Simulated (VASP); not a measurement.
WC: single point with LDA

System: WC, a slab with vacuum.

```xyz
16
Lattice="5.8130 0.0000 0.0000 0.0000 5.6732 0.0000 0.0000 0.0000 16.1952" Properties=species:S:1:pos:R:3 pbc="T T T"
W     0.0000    0.0000    1.0000
W     1.3624    0.0167    3.2590
W     0.0000    2.8366    1.0000
W     1.3150    2.8902    3.5255
W     2.9065    0.0000    1.0000
W     4.2280    0.0462    3.3166
W     2.9065    2.8366    1.0000
W     4.2275    2.7296    3.8167
C     2.6992    1.4789    2.5268
C     0.1442    1.5394    4.2875
C     2.4596    4.3766    2.2129
C     2.0977    3.8351    5.1654
C     5.9289    1.5704    2.5723
C     2.6106    1.3681    4.1418
C     5.8368    4.3414    2.4387
C     2.8843    4.7101    4.7699
```

```json
{
 "Program": "VASP 6.6.1",
 "Task": "single point",
 "Functional": "LDA",
 "Potentials or basis": "VASP PAW LDA potentials, release 64 (W_sv, C)",
 "Cutoff": "520 eV",
 "k mesh": "3 × 3 × 1",
 "Occupations": "fermi-dirac, width 0.05 eV",
 "Spin": "no spin polarisation"
}
```

- Largest force: 5.151 eV/Å
- Band gap on the k mesh: zero (bands 72 and 73 overlap by 0.16 eV)

Forces on the atoms (eV/Å):
```
W   -0.819  1.327 -1.345
W    0.885 -0.328  3.606
W   -0.603  0.608  0.897
W    1.696  1.927 -2.112
W    0.794  2.999 -3.209
W   -0.717 -0.128  2.382
W   -0.071 -0.033  0.730
W    0.094 -0.391 -2.564
C    1.677  0.828  0.107
C   -4.887 -1.606 -0.265
C    1.658 -3.038  2.049
C   -2.276 -1.079  1.324
C   -3.310 -1.885 -0.680
C    3.794  1.037 -0.631
C   -2.491 -1.578  1.451
C    4.576  1.340 -1.741
```

Levels at points of the mesh, in eV from the Fermi level:
```tsv
k point	band 68	band 69	band 70	band 71	band 72	band 73	band 74	band 75	band 76	band 77
(0.00, 0.00, 0.00)	-0.71	-0.62	-0.45	-0.32	-0.22	0.18	0.38	0.92	1.06	1.17
```

Run time: 14 min on 1 thread of Oxide Virtual Turin-like Processor, with other jobs on the host, peak memory 0.42 GiB.

Caveat: the k points lie up to 0.37 Å⁻¹ apart; there is no dipole correction, which matters where the two faces differ; spin-orbit coupling is left out, which moves the levels of the heavy elements.
